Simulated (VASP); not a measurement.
# NiO (Pm-3m) in VASP: single point with PBEsol+U

Aim: the single point of NiO with PBEsol+U.

All numbers are computed with VASP 6.6.1; they aren't measurements. Logs are shortened: lines on timing, memory, paths and dates and some standing lists are left out, and cuts for length are marked.

## 1. The cell of the first run

Symmetry: Pm-3m, No. 221, cubic system. Conventional cell: a = 2.505 Å, b = 2.505 Å, c = 2.505 Å, α = 90.00°, β = 90.00°, γ = 90.00°. Ni (site symmetry m-3m) has 8 O at 2.17 Å and 6 Ni at 2.50 Å within 2.9 Å. O (site symmetry m-3m) has 8 Ni at 2.17 Å and 6 O at 2.50 Å within 2.9 Å.

## 2. Single point, PBEsol+U

Contents of INCAR:

```
PREC = Accurate ; ENCUT = 600
EDIFF = 1E-6 ; ISMEAR = 0
SIGMA = 0.05 ; LREAL = False
LASPH = True ; NELM = 200
ALGO = Normal ; ISIF = 2
LWAVE = False ; LCHARG = False
LMAXMIX = 4 ; LDAU = True
LDAUTYPE = 2 ; LDAUL = 2 -1
LDAUU = 1 0 ; LDAUJ = 0 0
LDAUPRINT = 1 ; GGA = PS
NBANDS = 15 ; GGA_COMPAT = False
```

Contents of KPOINTS:

```
regular mesh
0
Gamma
  7 7 7
```

Contents of POSCAR:

```
NiO
1.0
    2.5046153800      0.0000000000      0.0000000000
    0.0000000000      2.5046153800      0.0000000000
    0.0000000000      0.0000000000      2.5046153800
Ni O
1 1
Direct
    0.0000000000      0.0000000000      0.0000000000
    0.5000000000      0.5000000000      0.5000000000
```

Potentials or basis: VASP PAW PBE potentials, release 64 (Ni, O).

Command:

```console
$ cat potpaw_PBE.64/Ni/POTCAR potpaw_PBE.64/O/POTCAR > POTCAR
$ mpirun -np 1 vasp_std > vasp.out
```

OUTCAR:

```text
PREC = Accurate
   ENCUT = 600
   EDIFF = 1E-6
   ISMEAR = 0
   LREAL = False
   LASPH = True
   NELM = 200
   ISIF = 2
   GGA = PS

 ion  position               nearest neighbor table
   1  0.000  0.000  0.000-   2 2.17   2 2.17   2 2.17   2 2.17   2 2.17   2 2.17   2 2.17   2 2.17

   2  0.500  0.500  0.500-   1 2.17   1 2.17   1 2.17   1 2.17   1 2.17   1 2.17   1 2.17   1 2.17

  LATTYP: Found a simple cubic cell.
 ALAT       =     2.5046153800

  Lattice vectors:

 A1 = (   2.5046153800,   0.0000000000,   0.0000000000)
 A2 = (   0.0000000000,   2.5046153800,   0.0000000000)
 A3 = (   0.0000000000,   0.0000000000,   2.5046153800)

Analysis of symmetry for initial positions (statically):
=====================================================================
 Subroutine PRICEL returns:
 Original cell was already a primitive cell.

 Routine SETGRP: Setting up the symmetry group for a
 simple cubic supercell.

 Subroutine GETGRP returns: Found 48 space group operations
 (whereof 48 operations were pure point group operations)
 out of a pool of 48 trial point group operations.

The static configuration has the point symmetry O_h .

Analysis of symmetry for dynamics (positions and initial velocities):
=====================================================================
 Subroutine PRICEL returns:
 Original cell was already a primitive cell.

 Routine SETGRP: Setting up the symmetry group for a
 simple cubic supercell.

 Subroutine GETGRP returns: Found 48 space group operations
 (whereof 48 operations were pure point group operations)
 out of a pool of 48 trial point group operations.

The dynamic configuration has the point symmetry O_h .

 Subroutine INISYM returns: Found 48 space group operations
 (whereof 48 operations are pure point group operations),
 and found     1 'primitive' translations

----------------------------------------------------------------------------------------

                                     Primitive cell

  volume of cell :      15.7117

  direct lattice vectors                    reciprocal lattice vectors
     2.504615380  0.000000000  0.000000000     0.399262900  0.000000000  0.000000000
     0.000000000  2.504615380  0.000000000     0.000000000  0.399262900  0.000000000
     0.000000000  0.000000000  2.504615380     0.000000000  0.000000000  0.399262900

  length of vectors
     2.504615380  2.504615380  2.504615380     0.399262900  0.399262900  0.399262900

  position of ions in fractional coordinates (direct lattice)
     0.000000000  0.000000000  0.000000000
     0.500000000  0.500000000  0.500000000

  ion indices of the primitive-cell ions
   primitive index   ion index
                 1           1
                 2           2

----------------------------------------------------------------------------------------

 KPOINTS: regular mesh

Automatic generation of k-mesh.
 Grid dimensions read from file:
 generate k-points for:    7    7    7

 Generating k-lattice:

  Cartesian coordinates                     Fractional coordinates (reciprocal lattice)
     0.057037557  0.000000000  0.000000000     0.142857143  0.000000000  0.000000000
     0.000000000  0.057037557  0.000000000     0.000000000  0.142857143  0.000000000
     0.000000000  0.000000000  0.057037557     0.000000000  0.000000000  0.142857143

  Length of vectors
     0.057037557  0.057037557  0.057037557

[... 41 lines left out ...]
   ICHARG =      2    charge: 1-file 2-atom 10-const
   ISPIN  =      1    spin polarized calculation?
   LNONCOLLINEAR =      F non collinear calculations
   LSORBIT =      F    spin-orbit coupling
   LASPH  =      T    aspherical Exc in radial PAW
   ENCUT  =  600.0 eV  44.10 Ry    6.64 a.u.   5.00  5.00  5.00*2*pi/ulx,y,z
   NELM   =    200;   NELMIN=  2; NELMDL= -5     # of ELM steps
   EDIFF  = 0.1E-05   stopping-criterion for ELM
   LREAL  =      F    real-space projection
   EDIFFG = 0.1E-04   stopping-criterion for IOM
   NSW    =      0    number of steps for IOM
   IBRION =     -1    ionic relax: 0-MD 1-quasi-New 2-CG
   NFREE  =      0    steps in history (QN), initial steepest desc. (CG)
   ISIF   =      2    stress and relaxation
   ISYM   =      2    0-nonsym 1-usesym 2-fastsym
   POTIM  = 0.5000    time-step for ionic-motion
   TEBEG  =    0.0;   TEEND  =   0.0 temperature during run
   PSTRESS=    0.0 pullay stress
   NELECT =      16.0000    total number of electrons
   NUPDOWN=      -1.0000    fix difference up-down
   EMIN   =  10.00;   EMAX   =-10.00  energy-range for DOS
   EFERMI =   0.00;   METHOD = LEGACY
   ISMEAR =     0;   SIGMA  =   0.05  broadening in eV -4-tet -1-fermi 0-gaus
   EFERMI_NEDOS =   21; number of points for ismear=-14 and -15
   IALGO  =     38    algorithm
   IMIX   =      4    mixing-type and parameters
     AMIX     =   0.40;   BMIX     =  1.00
     AMIX_MAG =   1.60;   BMIX_MAG =  1.00
  volume/ion in A,a.u.               =       7.86        53.01
  Fermi-wavevector in a.u.,A,eV,Ry     =   1.647051  3.112476 36.909583  2.712778
  Thomas-Fermi vector in A             =   2.736576
   LORBIT       =      0    0 simple, 1 ext, 2 COOP (PROOUT), +10 PAW based schemes
 LDA+U is selected, type is set to LDAUTYPE =  2
   angular momentum for each species LDAUL =     2   -1
   U (eV)           for each species LDAUU =   1.0  0.0
   J (eV)           for each species LDAUJ =   0.0  0.0
   GGA     = PS    functional components
   LHFCALC =     F    Hartree Fock is set to
   AEXX    =    0.0000 exact exchange contribution
   IVDW    =     0    specifies the selected vdW correction
   LEPSILON=     F    determine dielectric tensor
   LRPA    =     F    only Hartree local field effects (RPA)
 non-spin polarized calculation
 Gauss-broadening in eV      SIGMA  =   0.05
  energy-cutoff  :      600.00
  volume of cell :       15.71
 maximum number of plane-waves:       534
   NGX = 11   NGY = 11   NGZ = 11

atom =   1  type =  1  l = 2

 onsite density matrix

spin component  1

  0.7879  0.0000  0.0000 -0.0000  0.0000
  0.0000  0.7879  0.0000 -0.0000  0.0000
  0.0000  0.0000  0.9351  0.0000 -0.0000
 -0.0000 -0.0000  0.0000  0.7879 -0.0000
  0.0000  0.0000 -0.0000 -0.0000  0.9351

spin component  2

  0.7879  0.0000  0.0000 -0.0000  0.0000
  0.0000  0.7879  0.0000 -0.0000  0.0000
  0.0000  0.0000  0.9351  0.0000 -0.0000
 -0.0000 -0.0000  0.0000  0.7879 -0.0000
  0.0000  0.0000 -0.0000 -0.0000  0.9351

 occupancies and eigenvectors

  o =  0.7879  v =  1.0000  0.0000  0.0000  0.0000  0.0000  0.0000  0.0000  0.0000  0.0000  0.0000      0.0000  0.0000  0.0000  0.0000  0.0000  0.0000  0.0000  0.0000  0.0000  0.0000
  o =  0.7879  v =  0.0000  0.0000  0.0000  0.0000  0.0000  1.0000  0.0000  0.0000  0.0000  0.0000      0.0000  0.0000  0.0000  0.0000  0.0000  0.0000  0.0000  0.0000  0.0000  0.0000
  o =  0.7879  v =  0.0000 -0.0883  0.0000 -0.9961 -0.0000  0.0000  0.0000  0.0000  0.0000  0.0000      0.0000  0.0000  0.0000  0.0000  0.0000  0.0000  0.0000  0.0000  0.0000  0.0000
  o =  0.7879  v =  0.0000  0.0000  0.0000  0.0000  0.0000  0.0000 -0.0883  0.0000 -0.9961 -0.0000      0.0000  0.0000  0.0000  0.0000  0.0000  0.0000  0.0000  0.0000  0.0000  0.0000
  o =  0.7879  v =  0.0000 -0.9961 -0.0000  0.0883  0.0000  0.0000  0.0000  0.0000  0.0000  0.0000      0.0000  0.0000  0.0000  0.0000  0.0000  0.0000  0.0000  0.0000  0.0000  0.0000
  o =  0.7879  v =  0.0000  0.0000  0.0000  0.0000  0.0000  0.0000 -0.9961 -0.0000  0.0883  0.0000      0.0000  0.0000  0.0000  0.0000  0.0000  0.0000  0.0000  0.0000  0.0000  0.0000
  o =  0.9351  v =  0.0000  0.0000  0.0000  0.0000  0.0000  0.0000 -0.0000 -0.0077  0.0000 -1.0000      0.0000  0.0000  0.0000  0.0000  0.0000  0.0000  0.0000  0.0000  0.0000  0.0000
  o =  0.9351  v =  0.0000 -0.0000 -0.0077  0.0000 -1.0000  0.0000  0.0000  0.0000  0.0000  0.0000      0.0000  0.0000  0.0000  0.0000  0.0000  0.0000  0.0000  0.0000  0.0000  0.0000
  o =  0.9351  v =  0.0000  0.0000  0.0000  0.0000  0.0000  0.0000 -0.0000  1.0000  0.0000 -0.0077      0.0000  0.0000  0.0000  0.0000  0.0000  0.0000  0.0000  0.0000  0.0000  0.0000
  o =  0.9351  v =  0.0000 -0.0000  1.0000  0.0000 -0.0077  0.0000  0.0000  0.0000  0.0000  0.0000      0.0000  0.0000  0.0000  0.0000  0.0000  0.0000  0.0000  0.0000  0.0000  0.0000

 number of electron      15.9999992 magnetization

 Free energy of the ion-electron system (eV)
  ---------------------------------------------------
  ext. energy  EPLUGINS =         0.00000000
  ---------------------------------------------------
  free energy    TOTEN  =       -10.82716042 eV

  energy without entropy =      -10.82305278  energy(sigma->0) =      -10.82510660

 E-fermi :   9.4884     XC(G=0): -13.9638

 val. band max:        9.4719779479   @ k =   0.4286   0.1429   0.0000
 cond. band min:       9.5252838635   @ k =   0.4286   0.4286   0.1429
 fundamental gap:      0.0533059156
 Fermi energy:         9.4883813487

 k-point     1 :       0.0000    0.0000    0.0000
  band No.  band energies     occupation
      1     -11.7080      2.00000
      2       5.9177      2.00000
      3       5.9177      2.00000
      4       6.5560      2.00000
      5       6.5560      2.00000
      6       6.5560      2.00000
      7       8.5986      2.00000
      8       8.5986      2.00000
      9       8.5986      2.00000
     10      11.4230      0.00000
     11      25.9373      0.00000
     12      25.9373      0.00000
     13      31.6965      0.00000
     14      31.6965      0.00000
[... 329 lines left out ...]
      2       2.0846      2.00000
      3       2.0846      2.00000
      4       2.3262      2.00000
      5       8.9726      2.00000
      6       8.9726      2.00000
      7       9.7420      0.00000
      8      10.3380      0.00000
      9      10.3381      0.00000
     10      16.9073      0.00000
     11      17.6565      0.00000
     12      17.6565      0.00000
     13      27.4936      0.00000
     14      33.1169      0.00000
     15      33.1200      0.00000

------------------------ aborting loop because EDIFF is reached ----------------------------------------

  FORCE on cell =-STRESS in cart. coord.  units (eV):
  Direction    XX          YY          ZZ          XY          YZ          ZX
  --------------------------------------------------------------------------------------
  -------------------------------------------------------------------------------------
  Total        0.8312727      0.8312727      0.8312727      0.0000000      0.0000000     -0.0000000
  in kB       84.7678133     84.7678133     84.7678133      0.0000000      0.0000000     -0.0000000
  external PRESSURE =      84.7678133 kB  Pullay stress =       0.0000000 kB

 VOLUME and BASIS-vectors are now :
 -----------------------------------------------------------------------------
  energy-cutoff  :      600.00
  volume of cell :       15.71
      direct lattice vectors                 reciprocal lattice vectors
     2.504615380  0.000000000  0.000000000     0.399262900  0.000000000  0.000000000
     0.000000000  2.504615380  0.000000000     0.000000000  0.399262900  0.000000000
     0.000000000  0.000000000  2.504615380     0.000000000  0.000000000  0.399262900

 POSITION                                       TOTAL-FORCE (eV/Angst)
 -----------------------------------------------------------------------------------
      0.00000      0.00000      0.00000         0.000000      0.000000      0.000000
      1.25231      1.25231      1.25231         0.000000      0.000000      0.000000
 -----------------------------------------------------------------------------------
    total drift:                                0.000000      0.000000      0.000000

  FREE ENERGIE OF THE ION-ELECTRON SYSTEM (eV)
  ---------------------------------------------------
  free  energy   TOTEN  =       -10.8271604177 eV

  energy  without entropy=      -10.8230527778  energy(sigma->0) =      -10.82510660
```

Wall time 7.2 s (1 thread of Intel Xeon 8259CL, shared host); peak memory 0.12 GiB.

Results:

```yaml
Free_energy: -10.8272 eV
Pressure: 8.5 GPa
Band_gap_on_the_k_mesh: zero (bands 8 and 9 overlap by 1.74 eV)
```

Levels at points of the mesh, in eV from the Fermi level:
| k point | band 5 | band 6 | band 7 | band 8 | band 9 | band 10 | band 11 | band 12 |
| --- | --- | --- | --- | --- | --- | --- | --- | --- |
| (0.00, 0.00, 0.00) | -2.93 | -2.93 | -0.89 | -0.89 | -0.89 | 1.93 | 16.45 | 16.45 |

Eigenvalues of the final occupation matrices:
```
    site  spin  trace               eigenvalues
site 1 d     1   4.23  0.79 0.79 0.79 0.94 0.94
site 1 d     2   4.23  0.79 0.79 0.79 0.94 0.94
```

Caveat: the cell stands under pressure; the PAW data sets were made with another functional, which shifts forces and pressure a little; the run has no spin polarisation; U without spin polarisation on a metal has little footing. Spin polarisation is off, so any magnetic state and its effect on volume and gap are missing.

The gap in the log of VASP goes by the Fermi energy; the results here count the filled bands.